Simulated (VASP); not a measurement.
Runs of VASP 6.6.1 on YSb. The structure is that of space group Fm-3m (No. 225), or close to it. The cells are those of the table. 

```csv
cell,gap on the mesh (eV),pressure (GPa)
"a = 4.288 Å, angles 60.0°, 2 atoms",none,0.1
"a = 4.463 Å, angles 60.0°, 2 atoms",none,-6.5
"a = 4.420 Å, angles 60.0°, 2 atoms",none,(a)
"a = 4.377 Å, angles 60.0°, 2 atoms",none,-3.7
```

Alike in all rows: task single point; level LDA; potentials or basis VASP PAW LDA potentials, release 64 (Y_sv, Sb); no spin polarisation; k mesh 8 × 8 × 8; cutoff (eV) 500; smearing methfessel-paxton 0.15 eV.

Estimate the missing entries.

(a) -5.2.

Caveats: spin-orbit coupling is left out, which moves the levels of the heavy elements; the cell stands under tension (at least some runs).

A k mesh can miss the band edges, and the runs leave out spin-orbit coupling on Sb, Y.

A gap of «none» marks levels without a gap at the run's occupations.

Cost: 4 timed runs behind this (LDA single point; inputs of 2 atoms) took 12 to 30 s of wall time each, on one MPI rank of Intel Xeon 8481C. Launch command: `mpirun -np 1 vasp_std > vasp.out`. The hosts were shared with other jobs, which can slow a run.
